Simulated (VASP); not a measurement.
A run of VASP 6.6.1 is set up as follows.

File INCAR:

```
PREC = Accurate ; ENCUT = 520
EDIFF = 1E-6 ; ISMEAR = -1
SIGMA = 0.01 ; LREAL = Auto
LASPH = True ; NELM = 120
ALGO = Normal ; ISIF = 2
LWAVE = False ; LCHARG = True
GGA = PE ; LELF = True
LVHAR = True ; NBANDS = 125
GGA_COMPAT = False
```

The input KPOINTS:

```
Automatic mesh
0
Gamma
  1 1 1
  0.25 0.25 0.25
```

POSCAR

```
Al16O25
1.0
    2.4039417600      1.3879164200      4.3742070900
   -4.8078835200      2.7758328500      8.7484141900
    0.0000000000     -5.5516656900      8.7484141900
Al O
16 25
Direct
    0.6315301017      0.3293307838      0.3303909247
    0.8408399747      0.4297869534      0.4292959230
    0.1709288588      0.0638349789      0.0768847591
    0.3155574887      0.1795329026      0.1925824421
    0.6465892488      0.3239484665      0.8194123837
    0.8398854854      0.4370394290      0.9324640876
    0.1423291027      0.0745438899      0.5765382796
    0.3485258262      0.1772782831      0.6787189083
    0.6392702262      0.8247827834      0.3297277696
    0.8472096297      0.9267401433      0.4316437693
    0.1379517592      0.5777374320      0.0791793185
    0.3441888965      0.6799157314      0.1818733359
    0.6457196485      0.8271626309      0.8266353401
    0.8549810988      0.9260699816      0.9271216420
    0.1379438619      0.5762631788      0.5791349508
    0.3485591644      0.6772675062      0.6801898773
    0.4369969136      0.0265456836      0.3813776415
    0.9411969208      0.1238092484      0.2898095754
    0.0271918469      0.3831016161      0.2297445696
    0.8382334787      0.1606640113     -0.0076146698
    0.2419565035      0.2814734033      0.4733102531
    0.5411618834      0.4864270395      0.1307391971
    0.4593672641      0.0266926053      0.8733406348
    0.9453951228      0.1257023550      0.7699979123
    0.0473651146      0.3768588783      0.7280927011
    0.7405707203      0.2252697088      0.5316852008
    0.2432171343      0.2778916419      0.9785400659
    0.5482775248      0.4740093066      0.6285956526
    0.4282944402      0.5320399167      0.3825367738
    0.9327686649      0.6282670956      0.2829669546
    0.0494792116      0.8750856370      0.2298870967
    0.7459399926      0.7247683613      0.0311822265
    0.2432374102      0.7779609880      0.4784712106
    0.5452761587      0.9666447673      0.1326617133
    0.4391202252      0.5283133058      0.8796182412
    0.9382076172      0.6278421581      0.7824475404
    0.0582441501      0.8738726890      0.7244149508
    0.7432444660      0.7229276028      0.5335103835
    0.2445954911      0.7831097364      0.9749661187
    0.5537835454      0.9734715079      0.6281705879
    0.6482248275      0.2640147294      0.0958177406
```

Potentials or basis: VASP PAW PBE potentials, release 64 (Al, O).

Command:

```console
$ cat potpaw_PBE.64/Al/POTCAR potpaw_PBE.64/O/POTCAR > POTCAR
$ mpirun -np 1 vasp_std > vasp.out
```

Task: Predict the band gap on the k mesh.

Result: 4.97 eV.

Task: Estimate the largest force.

Result: 0.240 eV/Å.

Task: What does it give for the pressure?

Result: 5.4 GPa.

Forces on the atoms (eV/Å):
```
Al  -0.002  0.008 -0.025
Al   0.005  0.004  0.007
Al  -0.018  0.005 -0.016
Al   0.004  0.015  0.017
Al   0.006 -0.014 -0.015
Al   0.006 -0.017  0.015
Al  -0.006  0.002 -0.013
Al   0.001 -0.009  0.008
Al   0.001  0.004 -0.006
Al  -0.003  0.002  0.008
Al   0.014 -0.005 -0.013
Al   0.006  0.004  0.014
Al  -0.001 -0.004 -0.012
Al  -0.005  0.006  0.023
Al   0.000  0.000 -0.009
Al   0.002  0.000  0.011
O    0.002 -0.001 -0.003
O    0.001 -0.014 -0.010
O   -0.005  0.002  0.000
O    0.152  0.090 -0.161
O    0.000 -0.004 -0.003
O    0.000 -0.002 -0.002
O   -0.002  0.008 -0.002
O   -0.001 -0.003  0.000
O   -0.002  0.002  0.007
O    0.002 -0.003  0.002
O    0.000 -0.001  0.003
O   -0.001  0.007  0.001
O    0.002 -0.001  0.001
O   -0.004 -0.001  0.003
O    0.002 -0.004  0.001
O   -0.002 -0.002 -0.001
O   -0.003  0.000  0.003
O    0.007 -0.004  0.002
O   -0.002  0.004 -0.005
O   -0.007  0.009  0.005
O   -0.001 -0.001  0.002
O   -0.001  0.000  0.000
O    0.000 -0.001  0.005
O    0.002  0.000  0.000
O   -0.152 -0.083  0.158
```

Caveat: the k points lie up to 1.22 Å⁻¹ apart.

The PBE single point behind this (41 atoms in its input) needed 2.5 min of wall time on one MPI rank of Intel Xeon 8481C. The host was shared, so the time is rough.
